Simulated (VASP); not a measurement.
# H5CF in VASP: single point with PBE+D3(BJ)

Aim: the single point of H5CF with PBE+D3(BJ).

Program: VASP 6.6.1. These are calculated values, not measurements. Logs are shortened: lines on timing, memory, paths and dates and some standing lists are left out, and cuts for length are marked.

## (1) The cell of the first run

The cell holds a disordered packing, 28 atoms: a = 7.960 Å, b = 7.960 Å, c = 7.960 Å, α = 90.00°, β = 90.00°, γ = 90.00°.

## (2) Single point, PBE+D3(BJ)

Contents of INCAR:

```
SYSTEM = H5CF
  PREC = Accurate
  ENCUT = 520
  EDIFF = 1E-6
  ISMEAR = -1
  SIGMA = 0.05
  LREAL = .FALSE.
  LASPH = .TRUE.
  NELM = 120
  ALGO = Normal
  ISIF = 2
  LWAVE = .FALSE.
  LCHARG = .TRUE.
  GGA = PE
  IVDW = 12
  LELF = .TRUE.
  LVHAR = .TRUE.
  NBANDS = 52
  GGA_COMPAT = .FALSE.
```

Contents of KPOINTS:

```
Automatic mesh
0
G
  1 1 1
  0 0 0
```

Contents of POSCAR:

```
H5CF
1.0
    7.9602190000      0.0000000000      0.0000000000
    0.0000000000      7.9602190000      0.0000000000
    0.0000000000      0.0000000000      7.9602190000
F H C
4 20 4
Direct
    1.0137786410      0.0186929530      0.0830127915
    0.5076242249      0.4917452648      0.6847801549
    0.9880507056      0.7915360118      0.7289372315
    0.1721811925      0.8324645340      0.2905573327
    1.0081506552      0.0235169409      0.1936881385
    0.5284276727      0.5364048401      0.7959831256
    0.9352380883      0.8588582802      0.8204422517
    0.1893038370      0.8498133029      0.3990342477
    0.0238184402      0.3284206125      1.0225221191
    0.2155845210      0.2637615875      0.9302759133
    0.1369811559      0.4648615823      0.8470244349
    0.0554256108      0.2923537656      0.7762474877
    0.6521302994      0.2068284805      0.2918010170
    0.7130833963      0.3838462233      0.4406913930
    0.6504594911      0.1616538439      0.4885669603
    0.4847479699      0.3515732419      0.3938836356
    0.5561027906     -0.0694830130      0.7248041794
    0.6118927130      0.1582745399      0.8028296709
    0.7505195523     -0.0197607629      0.8367985856
    0.5582886601     -0.0175748934      0.9166581975
    0.5624468372      0.4842705961     -0.0016582458
    0.7225806225      0.6182870094     -0.0377376552
    0.6406230783      0.5976594363      0.1746183114
    0.5242946205      0.6975184979     -0.0015954335
    0.1025851173      0.3353425327      0.8990330542
    0.6265154263      0.2953059457      0.4087324733
    0.6271937996      0.0189065150      0.8187337559
    0.6033502345      0.5941293826      0.0316951079
```

Potentials or basis: VASP PAW PBE potentials, release 64 (F, H, C).

Command:

```console
> cat potpaw_PBE.64/F/POTCAR potpaw_PBE.64/H/POTCAR potpaw_PBE.64/C/POTCAR > POTCAR
> mpirun -np 1 vasp_gam > vasp.out
```

OUTCAR:

```text
SYSTEM = H5CF
   PREC = Accurate
   ENCUT = 520
   EDIFF = 1E-6
   ISMEAR = -1
   LREAL = .FALSE.
   LASPH = .TRUE.
   NELM = 120
   ISIF = 2
   GGA = PE
   IVDW = 12
 IVDW          = 12

 ion  position               nearest neighbor table
   1  0.014  0.019  0.083-   5 0.88
   2  0.508  0.492  0.685-   6 0.97
   3  0.988  0.792  0.729-   7 1.00
   4  0.172  0.832  0.291-   8 0.89
   5  0.008  0.024  0.194-   1 0.88
   6  0.528  0.536  0.796-   2 0.97
[... 16 lines left out ...]
  23  0.641  0.598  0.175-  28 1.18
  24  0.524  0.698  0.998-  28 1.07
  25  0.103  0.335  0.899-  10 1.09  12 1.10  11 1.14   9 1.17
  26  0.627  0.295  0.409-  14 1.02  13 1.18  16 1.22  15 1.25
  27  0.627  0.019  0.819-  20 1.00  19 1.04  18 1.12  17 1.17
  28  0.603  0.594  0.032-  21 0.97  24 1.07  22 1.12  23 1.18

  LATTYP: Found a simple cubic cell.
 ALAT       =     7.9602190000

  Lattice vectors:

 A1 = (   7.9602190000,   0.0000000000,   0.0000000000)
 A2 = (   0.0000000000,   7.9602190000,   0.0000000000)
 A3 = (   0.0000000000,   0.0000000000,   7.9602190000)

Analysis of symmetry for initial positions (statically):
=====================================================================
 Subroutine PRICEL returns:
 Original cell was already a primitive cell.

 Routine SETGRP: Setting up the symmetry group for a
 simple cubic supercell.

 Subroutine GETGRP returns: Found  1 space group operations
 (whereof  1 operations were pure point group operations)
 out of a pool of 48 trial point group operations.

The static configuration has the point symmetry C_1 .

Analysis of symmetry for dynamics (positions and initial velocities):
=====================================================================
 Subroutine PRICEL returns:
 Original cell was already a primitive cell.

 Routine SETGRP: Setting up the symmetry group for a
 simple cubic supercell.

 Subroutine GETGRP returns: Found  1 space group operations
 (whereof  1 operations were pure point group operations)
 out of a pool of 48 trial point group operations.

The dynamic configuration has the point symmetry C_1 .

 Subroutine INISYM returns: Found  1 space group operations
 (whereof  1 operations are pure point group operations),
 and found     1 'primitive' translations

----------------------------------------------------------------------------------------

                                     Primitive cell

  volume of cell :     504.4000

  direct lattice vectors                    reciprocal lattice vectors
     7.960219000  0.000000000  0.000000000     0.125624684  0.000000000  0.000000000
     0.000000000  7.960219000  0.000000000     0.000000000  0.125624684  0.000000000
     0.000000000  0.000000000  7.960219000     0.000000000  0.000000000  0.125624684

  length of vectors
     7.960219000  7.960219000  7.960219000     0.125624684  0.125624684  0.125624684

  position of ions in fractional coordinates (direct lattice)
     0.013778641  0.018692953  0.083012792
     0.507624225  0.491745265  0.684780155
     0.988050706  0.791536012  0.728937231
     0.172181192  0.832464534  0.290557333
     0.008150655  0.023516941  0.193688139
     0.528427673  0.536404840  0.795983126
[... 20 lines left out ...]
     0.627193800  0.018906515  0.818733756
     0.603350234  0.594129383  0.031695108

  ion indices of the primitive-cell ions
   primitive index   ion index
                 1           1
                 2           2
                 3           3
                 4           4
                 5           5
                 6           6
[... 20 lines left out ...]
                27          27
                28          28

----------------------------------------------------------------------------------------

 KPOINTS: Automatic mesh

Automatic generation of k-mesh.
 Grid dimensions read from file:
 generate k-points for:    1    1    1

 Generating k-lattice:

  Cartesian coordinates                     Fractional coordinates (reciprocal lattice)
     0.125624684  0.000000000  0.000000000     1.000000000  0.000000000  0.000000000
     0.000000000  0.125624684  0.000000000     0.000000000  1.000000000  0.000000000
     0.000000000  0.000000000  0.125624684     0.000000000  0.000000000  1.000000000

  Length of vectors
     0.125624684  0.125624684  0.125624684

  Shift w.r.t. Gamma in fractional coordinates (k-lattice)
     0.000000000  0.000000000  0.000000000

 Subroutine IBZKPT returns following result:
 ===========================================

 Found      1 irreducible k-points:

 Following reciprocal coordinates:
            Coordinates               Weight
  0.000000  0.000000  0.000000      1.000000
   k-points           NKPTS =      1   k-points in BZ     NKDIM =      1   number of bands    NBANDS=     52
   number of dos      NEDOS =    301   number of ions     NIONS =     28
   total plane-waves  NPLWV = 216000
   dimension x,y,z NGX =    60 NGY =   60 NGZ =   60
   dimension x,y,z NGXF=   120 NGYF=  120 NGZF=  120
   ions per type =               4  20   4
   NGX,Y,Z   is equivalent  to a cutoff of  12.53, 12.53, 12.53 a.u.
   NGXF,Y,Z  is equivalent  to a cutoff of  25.06, 25.06, 25.06 a.u.
 SYSTEM =  H5CF
   PREC   = accura    normal or accurate (medium, high low for compatibility)
   ISTART =      0    job   : 0-new  1-cont  2-samecut
   ICHARG =      2    charge: 1-file 2-atom 10-const
   ISPIN  =      1    spin polarized calculation?
   LNONCOLLINEAR =      F non collinear calculations
   LSORBIT =      F    spin-orbit coupling
   LASPH  =      T    aspherical Exc in radial PAW
   ENCUT  =  520.0 eV  38.22 Ry    6.18 a.u.  14.80 14.80 14.80*2*pi/ulx,y,z
   NELM   =    120;   NELMIN=  2; NELMDL= -5     # of ELM steps
   EDIFF  = 0.1E-05   stopping-criterion for ELM
   LREAL  =      F    real-space projection
   EDIFFG = 0.1E-04   stopping-criterion for IOM
   NSW    =      0    number of steps for IOM
   IBRION =     -1    ionic relax: 0-MD 1-quasi-New 2-CG
   NFREE  =      0    steps in history (QN), initial steepest desc. (CG)
   ISIF   =      2    stress and relaxation
   ISYM   =      2    0-nonsym 1-usesym 2-fastsym
   POTIM  = 0.5000    time-step for ionic-motion
   TEBEG  =    0.0;   TEEND  =   0.0 temperature during run
   PSTRESS=    0.0 pullay stress
   NELECT =      64.0000    total number of electrons
   NUPDOWN=      -1.0000    fix difference up-down
   EMIN   =  10.00;   EMAX   =-10.00  energy-range for DOS
   EFERMI =   0.00;   METHOD = LEGACY
   ISMEAR =    -1;   SIGMA  =   0.05  broadening in eV -4-tet -1-fermi 0-gaus
   EFERMI_NEDOS =   21; number of points for ismear=-14 and -15
   IALGO  =     38    algorithm
   IMIX   =      4    mixing-type and parameters
     AMIX     =   0.40;   BMIX     =  1.00
     AMIX_MAG =   1.60;   BMIX_MAG =  1.00
  volume/ion in A,a.u.               =      18.01       121.57
  Fermi-wavevector in a.u.,A,eV,Ry     =   0.822640  1.554564  9.207559  0.676737
  Thomas-Fermi vector in A             =   1.934010
   LORBIT       =      0    0 simple, 1 ext, 2 COOP (PROOUT), +10 PAW based schemes
   GGA     = PE    functional components
   LHFCALC =     F    Hartree Fock is set to
   AEXX    =    0.0000 exact exchange contribution
   IVDW    =    12    specifies the selected vdW correction
   LEPSILON=     F    determine dielectric tensor
   LRPA    =     F    only Hartree local field effects (RPA)
 non-spin polarized calculation
  energy-cutoff  :      520.00
  volume of cell :      504.40
 maximum number of plane-waves:      6807
 NGX is ok and might be reduce to    60
   NGX = 29   NGY = 29   NGZ = 29

 number of electron      63.9999978 magnetization

 Free energy of the ion-electron system (eV)
  ---------------------------------------------------
  ext. energy  EPLUGINS =         0.00000000
  ---------------------------------------------------
  free energy    TOTEN  =      -125.05988398 eV

  energy without entropy =     -125.05988398  energy(sigma->0) =     -125.05988398

 E-fermi :  -4.5135     XC(G=0):  -4.7821

 val. band max:       -5.7926201544   @ k =   0.0000   0.0000   0.0000
 cond. band min:      -0.5435663770   @ k =   0.0000   0.0000   0.0000
 fundamental gap:      5.2490537774
 Fermi energy:        -4.5135123359

 k-point     1 :       0.0000    0.0000    0.0000
  band No.  band energies     occupation
      1     -29.2531      2.00000
      2     -28.8464      2.00000
      3     -27.8654      2.00000
      4     -27.7735      2.00000
      5     -16.3579      2.00000
      6     -15.9188      2.00000
[... 36 lines left out ...]
     43       3.3551      0.00000
     44       3.4565      0.00000
 [bands above 44 left out]

------------------------ aborting loop because EDIFF is reached ----------------------------------------

 Edisp (eV)   -0.50735

 E8    (eV) :    -0.1038

  FORCE on cell =-STRESS in cart. coord.  units (eV):
  Direction    XX          YY          ZZ          XY          YZ          ZX
  --------------------------------------------------------------------------------------
  -------------------------------------------------------------------------------------
  Total       0.43967    -2.25808     1.73228     4.65621     0.21608    -0.23270
  in kB       1.39656    -7.17256     5.50242    14.78999     0.68635    -0.73915
  external pressure =       -0.09 kB  Pullay stress =        0.00 kB

 VOLUME and BASIS-vectors are now :
 -----------------------------------------------------------------------------
  energy-cutoff  :      520.00
  volume of cell :      504.40
      direct lattice vectors                 reciprocal lattice vectors
     7.960219000  0.000000000  0.000000000     0.125624684  0.000000000  0.000000000
     0.000000000  7.960219000  0.000000000     0.000000000  0.125624684  0.000000000
     0.000000000  0.000000000  7.960219000     0.000000000  0.000000000  0.125624684

 POSITION                                       TOTAL-FORCE (eV/Angst)
 -----------------------------------------------------------------------------------
      0.10968      0.14880      0.66080        -0.135578     -0.019385     -4.212473
      4.04080      3.91440      5.45100         0.110238      0.508938      1.021037
      7.86510      6.30080      5.80250        -0.971936      1.259129      1.685785
      1.37060      6.62660      2.31290        -0.557534     -0.543196     -3.462238
      0.06488      0.18720      1.54180        -0.049411     -0.093291      3.906265
      4.20640      4.26990      6.33620        -0.200241     -0.401361     -1.075114
[... 20 lines left out ...]
      4.99260      0.15050      6.51730        -1.568322      0.684834     -3.910573
      4.80280      4.72940      0.25230         4.098768      5.009694      2.904693
 -----------------------------------------------------------------------------------
    total drift:                               -0.002083     -0.000427     -0.000463

  FREE ENERGIE OF THE ION-ELECTRON SYSTEM (eV)
  ---------------------------------------------------
  free  energy   TOTEN  =      -125.5672373417 eV

  energy  without entropy=     -125.5672373417  energy(sigma->0) =     -125.56723734
```

Wall time 1.8 min (1 thread of Intel Xeon 8481C, shared host); peak memory 0.46 GiB.

Results:

```yaml
Free_energy: -125.5672 eV
Pressure: 0.0 GPa
Largest_force: 7.233 eV/Å
Dispersion_energy_per_atom: -0.018 eV
```

Forces in eV/Å, atoms in the order of the input:
```
F   -0.136 -0.019 -4.212
F    0.110  0.509  1.021
F   -0.972  1.259  1.686
F   -0.558 -0.543 -3.462
H   -0.049 -0.093  3.906
H   -0.200 -0.401 -1.075
H    1.168 -1.272 -1.693
H    0.631  0.426  3.829
H    0.457  0.422 -2.209
H    0.274  0.080 -0.248
H   -0.070 -0.650  1.509
H   -0.775 -0.925  0.677
H   -0.038  2.354  0.570
H    2.124  1.932  0.432
H   -1.195  3.145 -0.276
H    2.678 -1.424  0.724
H    1.350  1.624  0.246
H    0.160 -1.054 -0.402
H    1.934 -0.364  0.083
H   -1.988 -0.788  4.068
H   -2.207 -5.333 -1.115
H   -0.178 -0.174  0.291
H   -0.803 -0.105 -2.006
H   -0.881  0.565  0.143
C    0.141  1.236  0.185
C   -3.509 -6.101 -1.667
C   -1.568  0.685 -3.911
C    4.099  5.010  2.905
```

Caveat: the k points lie up to 0.79 Å⁻¹ apart; the atoms stand as in a frame of molecular dynamics.
